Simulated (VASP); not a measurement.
# FeGe (P6/mmm) in VASP: a series of runs

The runs below take FeGe through relaxation of shape and atoms at fixed volume, with PBE.

Everything below comes from runs of VASP 6.6.1. Logs are shortened: lines on timing, memory, paths and dates and some standing lists are left out, and cuts for length are marked.

## 1. The cell of the first run

It takes space group P6/mmm (No. 191, hexagonal). Conventional cell: a = 4.926 Å, b = 4.926 Å, c = 3.863 Å, α = 90.00°, β = 90.00°, γ = 120.00°. Fe (site symmetry mmm) has 6 Ge at 2.40 to 2.46 Å and 4 Fe at 2.46 Å within 3.2 Å. Ge (site symmetry 6/mmm) has 6 Fe at 2.46 Å within 3.3 Å. Ge (site symmetry -6m2) has 6 Fe at 2.40 Å and 3 Ge at 2.84 Å within 3.2 Å.

## 2. Relaxation of shape and atoms at fixed volume, PBE (13.53 Å³/atom)

Contents of INCAR:

```
  ALGO = Normal
  EDIFF = 1E-6
  EDIFFG = -0.01
  ENCUT = 600
  GGA = PE
  IBRION = 2
  ISIF = 4
  ISMEAR = 0
  LASPH = T
  LCHARG = F
  LREAL = F
  LWAVE = F
  NELM = 80
  NSW = 60
  PREC = Accurate
  SIGMA = 0.05
```

Contents of KPOINTS:

```
k-points
0
Gamma
  10 10 10
```

Contents of POSCAR:

```
FeGe
1.0
    4.9264067417      0.0000000000      0.0000000000
   -2.4632033708      4.2663933877      0.0000000000
    0.0000000000      0.0000000000      3.8629206611
Fe Ge
3 3
Direct
    0.5000000000      0.0000000000      0.0000000000
    0.5000000000      0.5000000000      0.0000000000
    0.0000000000      0.5000000000      0.0000000000
    0.0000000000      0.0000000000      0.0000000000
    0.3333333333      0.6666666667      0.5000000000
    0.6666666667      0.3333333333      0.5000000000
```

Potentials or basis: VASP PAW PBE potentials, release 64 (Fe, Ge_d).

The run is started by

```
$ cat potpaw_PBE.64/Fe/POTCAR potpaw_PBE.64/Ge_d/POTCAR > POTCAR
$ mpirun -np 1 vasp_std > vasp.out
```

OUTCAR:

```text
EDIFF = 1E-6
   EDIFFG = -0.01
   ENCUT = 600
   GGA = PE
   IBRION = 2
   ISIF = 4
   ISMEAR = 0
   LASPH = T
   LREAL = F
   NELM = 80
   NSW = 60
   PREC = Accurate

 ion  position               nearest neighbor table
   1  0.500  0.000  0.000-   5 2.40   6 2.40   5 2.40   6 2.40   2 2.46   2 2.46   4 2.46   4 2.46
                             3 2.46   3 2.46
   2  0.500  0.500  0.000-   5 2.40   6 2.40   5 2.40   6 2.40   1 2.46   1 2.46   3 2.46   3 2.46
                             4 2.46   4 2.46
   3  0.000  0.500  0.000-   5 2.40   6 2.40   5 2.40   6 2.40   4 2.46   4 2.46   2 2.46   2 2.46
                             1 2.46   1 2.46
   4  0.000  0.000  0.000-   3 2.46   3 2.46   1 2.46   1 2.46   2 2.46   2 2.46
   5  0.333  0.667  0.500-   1 2.40   1 2.40   3 2.40   3 2.40   2 2.40   2 2.40   6 2.84   6 2.84
                             6 2.84
   6  0.667  0.333  0.500-   1 2.40   1 2.40   3 2.40   3 2.40   2 2.40   2 2.40   5 2.84   5 2.84
                             5 2.84

  LATTYP: Found a hexagonal cell.
 ALAT       =     4.9264067417
 C/A-ratio  =     0.7841254009

  Lattice vectors:

 A1 = (   4.9264067417,   0.0000000000,   0.0000000000)
 A2 = (  -2.4632033708,   4.2663933877,   0.0000000000)
 A3 = (   0.0000000000,   0.0000000000,   3.8629206611)

Analysis of symmetry for initial positions (statically):
=====================================================================
 Subroutine PRICEL returns:
 Original cell was already a primitive cell.

 Routine SETGRP: Setting up the symmetry group for a
 hexagonal supercell.

 Subroutine GETGRP returns: Found 24 space group operations
 (whereof 24 operations were pure point group operations)
 out of a pool of 24 trial point group operations.

The static configuration has the point symmetry D_6h.

Analysis of symmetry for dynamics (positions and initial velocities):
=====================================================================
 Subroutine PRICEL returns:
 Original cell was already a primitive cell.

 Routine SETGRP: Setting up the symmetry group for a
 hexagonal supercell.

 Subroutine GETGRP returns: Found 24 space group operations
 (whereof 24 operations were pure point group operations)
 out of a pool of 24 trial point group operations.

The dynamic configuration has the point symmetry D_6h.

 Subroutine INISYM returns: Found 24 space group operations
 (whereof 24 operations are pure point group operations),
 and found     1 'primitive' translations

----------------------------------------------------------------------------------------

                                     Primitive cell

  volume of cell :      81.1908

  direct lattice vectors                    reciprocal lattice vectors
     4.926406742  0.000000000  0.000000000     0.202987705  0.117195006  0.000000000
    -2.463203371  4.266393388  0.000000000     0.000000000  0.234390013  0.000000000
     0.000000000  0.000000000  3.862920661     0.000000000  0.000000000  0.258871483

  length of vectors
     4.926406742  4.926406742  3.862920661     0.234390013  0.234390013  0.258871483

  position of ions in fractional coordinates (direct lattice)
     0.500000000  0.000000000  0.000000000
     0.500000000  0.500000000  0.000000000
     0.000000000  0.500000000  0.000000000
     0.000000000  0.000000000  0.000000000
     0.333333333  0.666666667  0.500000000
     0.666666667  0.333333333  0.500000000

  ion indices of the primitive-cell ions
   primitive index   ion index
                 1           1
                 2           2
                 3           3
                 4           4
                 5           5
                 6           6

----------------------------------------------------------------------------------------

[... 83 lines left out ...]
   EFERMI =   0.00;   METHOD = LEGACY
   ISMEAR =     0;   SIGMA  =   0.05  broadening in eV -4-tet -1-fermi 0-gaus
   EFERMI_NEDOS =   21; number of points for ismear=-14 and -15
   IALGO  =     38    algorithm
   IMIX   =      4    mixing-type and parameters
     AMIX     =   0.40;   BMIX     =  1.00
     AMIX_MAG =   1.60;   BMIX_MAG =  1.00
  volume/ion in A,a.u.               =      13.53        91.32
  Fermi-wavevector in a.u.,A,eV,Ry     =   1.527873  2.887261 31.761370  2.334395
  Thomas-Fermi vector in A             =   2.635709
   LORBIT       =      0    0 simple, 1 ext, 2 COOP (PROOUT), +10 PAW based schemes
   GGA     = PE    functional components
   LHFCALC =     F    Hartree Fock is set to
   AEXX    =    0.0000 exact exchange contribution
   IVDW    =     0    specifies the selected vdW correction
   LEPSILON=     F    determine dielectric tensor
   LRPA    =     F    only Hartree local field effects (RPA)
 conjugate gradient relaxation of ions
 non-spin polarized calculation
 Gauss-broadening in eV      SIGMA  =   0.05
  energy-cutoff  :      600.00
  volume of cell :       81.19
 maximum number of plane-waves:      2732
 NGX is ok and might be reduce to    40
   NGX = 19   NGY = 19   NGZ = 15

--------------------------------------- Ionic step        1  -------------------------------------------

 number of electron      66.0000006 magnetization

 Free energy of the ion-electron system (eV)
  ---------------------------------------------------
  ext. energy  EPLUGINS =         0.00000000
  ---------------------------------------------------
  free energy    TOTEN  =       -38.30470540 eV

  energy without entropy =      -38.28585376  energy(sigma->0) =      -38.29527958

------------------------ aborting loop because EDIFF is reached ----------------------------------------

  FORCE on cell =-STRESS in cart. coord.  units (eV):
  Direction    XX          YY          ZZ          XY          YZ          ZX
  --------------------------------------------------------------------------------------
  -------------------------------------------------------------------------------------
  Total        3.8325014      3.8325014      3.7330611      0.0000000      0.0000000      0.0000000
  in kB       75.6285803     75.6285803     73.6662782      0.0000000      0.0000000      0.0000000
  external PRESSURE =      74.9744796 kB  Pullay stress =       0.0000000 kB

 VOLUME and BASIS-vectors are now :
 -----------------------------------------------------------------------------
  energy-cutoff  :      600.00
  volume of cell :       81.19
      direct lattice vectors                 reciprocal lattice vectors
     4.926406742  0.000000000  0.000000000     0.202987705  0.117195006  0.000000000
    -2.463203371  4.266393388  0.000000000     0.000000000  0.234390013  0.000000000
     0.000000000  0.000000000  3.862920661     0.000000000  0.000000000  0.258871483

 POSITION                                       TOTAL-FORCE (eV/Angst)
 -----------------------------------------------------------------------------------
      2.46320      0.00000      0.00000        -0.000000      0.000000      0.000000
      1.23160      2.13320      0.00000        -0.000000      0.000000      0.000000
     -1.23160      2.13320      0.00000        -0.000000      0.000000      0.000000
      0.00000      0.00000      0.00000        -0.000000      0.000000      0.000000
     -0.00000      2.84426      1.93146         0.000000     -0.000000      0.000000
      2.46320      1.42213      1.93146        -0.000000      0.000000     -0.000000
 -----------------------------------------------------------------------------------
    total drift:                               -0.000000      0.000000     -0.000000

  FREE ENERGIE OF THE ION-ELECTRON SYSTEM (eV)
  ---------------------------------------------------
  free  energy   TOTEN  =       -38.3047053961 eV

  energy  without entropy=      -38.2858537644  energy(sigma->0) =      -38.29527958

--------------------------------------- Ionic step        2  -------------------------------------------

 number of electron      66.0000005 magnetization

 Free energy of the ion-electron system (eV)
  ---------------------------------------------------
  ext. energy  EPLUGINS =         0.00000000
  ---------------------------------------------------
  free energy    TOTEN  =       -38.30472930 eV

  energy without entropy =      -38.28593079  energy(sigma->0) =      -38.29533005

 E-fermi :   7.3440     XC(G=0): -12.4216

 val. band max:        7.3413578461   @ k =   0.0000   0.0000   0.1000
 cond. band min:       7.3447076606   @ k =   0.3000   0.1000   0.1000
 fundamental gap:      0.0033498145
 Fermi energy:         7.3439969860

 k-point     1 :       0.0000    0.0000    0.0000
  band No.  band energies     occupation
      1     -17.4464      2.00000
      2     -17.3624      2.00000
      3     -17.3624      2.00000
      4     -17.2156      2.00000
      5     -17.2156      2.00000
      6     -17.1503      2.00000
[... 997 lines left out ...]
     38      10.4903      0.00000
     39      10.6656      0.00000

 [... further k-points ...]

------------------------ aborting loop because EDIFF is reached ----------------------------------------

  FORCE on cell =-STRESS in cart. coord.  units (eV):
  Direction    XX          YY          ZZ          XY          YZ          ZX
  --------------------------------------------------------------------------------------
  -------------------------------------------------------------------------------------
  Total        3.8276473      3.8276473      3.8321964      0.0000000      0.0000000      0.0000000
  in kB       75.5327936     75.5327936     75.6225631      0.0000000      0.0000000      0.0000000
  external PRESSURE =      75.5627168 kB  Pullay stress =       0.0000000 kB

 VOLUME and BASIS-vectors are now :
 -----------------------------------------------------------------------------
  energy-cutoff  :      600.00
  volume of cell :       81.19
      direct lattice vectors                 reciprocal lattice vectors
     4.927720051  0.000000000  0.000000000     0.202933606  0.117163772 -0.000000000
    -2.463860025  4.267530747 -0.000000000    -0.000000000  0.234327544 -0.000000000
     0.000000000  0.000000000  3.860861886    -0.000000000  0.000000000  0.259009524

 POSITION                                       TOTAL-FORCE (eV/Angst)
 -----------------------------------------------------------------------------------
      2.46386      0.00000      0.00000         0.000000      0.000000      0.000000
      1.23193      2.13377     -0.00000         0.000000      0.000000      0.000000
      3.69579      2.13377      0.00000         0.000000      0.000000      0.000000
      4.92772      0.00000      0.00000         0.000000     -0.000000      0.000000
     -0.00000      2.84502      1.93043         0.000000     -0.000000      0.000000
      2.46386      1.42251      1.93043        -0.000000      0.000000     -0.000000
 -----------------------------------------------------------------------------------
    total drift:                               -0.000000      0.000000     -0.000000

  FREE ENERGIE OF THE ION-ELECTRON SYSTEM (eV)
  ---------------------------------------------------
  free  energy   TOTEN  =       -38.3047293037 eV

  energy  without entropy=      -38.2859307880  energy(sigma->0) =      -38.29533005

 reached required accuracy - stopping structural energy minimisation
```

Run time: 11 min. Hardware: 1 thread of Intel Xeon Platinum 8375C at 2.90GHz (Ice Lake), shared host; peak memory 0.41 GiB.

What came out:

* Free energy: -38.3047 eV
* Energy gained by relaxing: 0.0 meV/atom
* Ionic steps: 2
* Pressure after relaxing: 7.6 GPa
* Band gap on the k mesh: zero (bands 33 and 34 overlap by 0.55 eV)

Final structure:
```cif
data_structure
_symmetry_space_group_name_H-M 'P 1'
_symmetry_Int_Tables_number 1
_cell_length_a 4.9277
_cell_length_b 4.9277
_cell_length_c 3.8609
_cell_angle_alpha 90.000
_cell_angle_beta 90.000
_cell_angle_gamma 120.000
_cell_volume 81.19
loop_
_atom_site_label
_atom_site_type_symbol
_atom_site_fract_x
_atom_site_fract_y
_atom_site_fract_z
_atom_site_occupancy
Fe1 Fe 0.50000 0.00000 0.00000 1
Fe2 Fe 0.50000 0.50000 0.00000 1
Fe3 Fe 0.00000 0.50000 0.00000 1
Ge1 Ge 0.00000 0.00000 0.00000 1
Ge2 Ge 0.33333 0.66667 0.50000 1
Ge3 Ge 0.66667 0.33333 0.50000 1
```

Caveat: the run has no spin polarisation. Spin polarisation is off, so any magnetic state and its effect on volume and gap are missing.

(Part 1 of 3 ends here.)
